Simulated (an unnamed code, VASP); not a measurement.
## Ir: VASP beside the unnamed code

INCAR

```
PREC     = Accurate       # precision mode
ENCUT    = 500            # plane-wave cutoff, eV
EDIFF    = 1E-7           # SCF threshold, eV
ISMEAR   = 0              # smearing method
SIGMA    = 0.1            # smearing width, eV
LREAL    = F              # projectors in reciprocal space
LASPH    = T              # aspherical terms in the spheres
NELM     = 120            # most SCF steps
ALGO     = Normal         # electronic algorithm
ISIF     = 3              # what is computed and relaxed
LWAVE    = F              # write WAVECAR
LCHARG   = F              # write CHGCAR
GGA      = CA             # functional
IBRION   = 2              # ionic algorithm
NSW      = 100            # ionic steps
EDIFFG   = -0.005         # ionic threshold
GGA_COMPAT= F            
NELMIN   = 4
```

KPOINTS

```
regular mesh
0
Gamma
  18 18 18
```

POSCAR

```
Ir
1.0
    0.0000000000      1.9197000000      1.9197000000
    1.9197000000      0.0000000000      1.9197000000
    1.9197000000      1.9197000000      0.0000000000
Ir
1
Direct
    0.0000000000      0.0000000000      0.0000000000
```

Input for the unnamed code:

```yaml
crystal:
  lattice:
    - [0.0, 1.9197, 1.9197]
    - [1.9197, 0.0, 1.9197]
    - [1.9197, 1.9197, 0.0]
  atoms:
    - { symbol: Ir, position: [0.0, 0.0, 0.0] }
basis:
  ecutwfc: 420
kpoints:
  mp_grid: { grid: [18, 18, 18] }
hamiltonian:
  xc: lda
  pseudopotentials: { kind: paw, paw: { folder: soft_1 } }
scf:
  occupations: { method: gaussian, width: 0.1 }
output:
  forces: true
  stress: true
  eigenvalues: true
  write_density: true
  write_potential: true
  elf: true
  volumetric_format: npy
relax:
  adjacent_minimum: "off"
  f_tol: 0.005
  max_steps: 80
  cell: { stress_tol: 0.05 }
```

Alike in both runs: task relaxation of cell and atoms; functional LDA; k mesh 18 × 18 × 18; occupations gaussian, width 0.1 eV; no spin polarisation.

|  | VASP | unnamed code |
| --- | --- | --- |
| version | VASP 6.6.1 | unnamed code |
| potentials or method | VASP PAW LDA potentials, release 64 (Ir_sv_GW), cutoff 500 eV | scalar-relativistic, plane waves, PAW |
| valence electrons in the cell | 17 | 17 |

```tsv
	VASP	unnamed code	unnamed code less VASP
gap on the k mesh at the Fermi level, each at its own relaxed structure (eV)	none	none	-
relaxed volume (Å³/atom)	13.78	13.84	+0.052
relaxed cell length with the largest relative difference (Å)	2.691	2.695	+0.0034
```

LDA's correlation is that of Perdew and Zunger in VASP and of Perdew and Wang (1992) in the unnamed code. A gap of «none» marks a metal or a gap that the smearing closes.

Spin-orbit coupling is off throughout.

Cost of the runs:

|  | VASP | unnamed code |
| --- | --- | --- |
| wall time | not given | 11 s |
| run on | 1 core | 1 thread |
| processor | Intel Xeon Platinum 8488C (Sapphire Rapids) | Intel Xeon Platinum 8223CL (Skylake/Cascade Lake) |
| launch command | `mpirun -np 1 vasp_std > vasp.out` | `dft run input.yaml --threads 1 --pin off --max-ram 2048MiB --backend cpu --events-out ev --progress --plain --runs-dir out` |

Each run was timed once on a host shared with other jobs, which can slow it. The unnamed code's time covers its whole relaxation, of 5 steps. The unnamed code was a development build.
